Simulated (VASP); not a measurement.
Write the native input for VASP 6.6.1 that does the following.

```
Task                   : single point
Functional             : PBE
Dispersion             : D3(BJ)
Potentials or basis    : VASP PAW PBE potentials, release 64 (W_sv, Si)
Cutoff                 : 520 eV
k mesh                 : 5 × 5 × 1
Occupations            : gaussian, width 0.1 eV
Spin                   : no spin polarisation
Dipole correction      : yes
Further INCAR settings : ALGO = Normal; EDIFF = 1e-07; NBANDS = 98
```

The structure of SiW12 lies in POSCAR:

```
SiW12
1.0
    5.6644156868      0.0000000000      0.0000000000
    0.0000000000      5.6644156868      0.0000000000
    0.0000000000      0.0000000000     21.1500668291
W Si
12 1
Direct
    0.2500000000      0.2500000000      0.1891246979
    0.2500000000      0.7500000000      0.1891246979
    0.7500000000      0.2500000000      0.1891246979
    0.7500000000      0.7500000000      0.1891246979
    0.0000000000      0.0000000000      0.2848852803
    0.0000000000      0.5000000000      0.2848852803
    0.5000000000      0.0000000000      0.2848852803
    0.5000000000      0.5000000000      0.2848852803
    0.2500000000      0.2500000000      0.3806166143
    0.2500000000      0.7500000000      0.3806166143
    0.7500000000      0.2500000000      0.3806166143
    0.7500000000      0.7500000000      0.3806166143
    0.5000000000      0.5000000000      0.4846351982
```

These files were run (other wordings do the same):

INCAR

```
ALGO = Normal ; DIPOL = 0.5 0.5 0.300
EDIFF = 1E-7 ; ENCUT = 520
GGA = PE ; IDIPOL = 3
ISIF = 2 ; ISMEAR = 0
IVDW = 12 ; LASPH = T
LCHARG = F ; LDIPOL = T
LREAL = F ; LWAVE = F
NBANDS = 98 ; NELM = 60
PREC = Accurate ; SIGMA = 0.1
```

KPOINTS

```
k-points
0
Gamma
  5 5 1
```

Potentials or basis: VASP PAW PBE potentials, release 64 (W_sv, Si).

Command:

```sh
$ cat potpaw_PBE.64/W_sv/POTCAR potpaw_PBE.64/Si/POTCAR > POTCAR
$ mpirun -np 1 vasp_std > vasp.out
```

Results of the run:

```json
{
 "Largest force": "2.996 eV/Å",
 "Band gap on the k mesh": "zero (bands 86 and 87 overlap by 0.26 eV)",
 "Dispersion energy per atom": "-0.402 eV"
}
```

Caveat: spin-orbit coupling is left out, which moves the levels of the heavy elements.

Wall time 39 min on 1 thread of Intel Xeon 8259CL, on a shared host, peak memory 0.75 GiB.
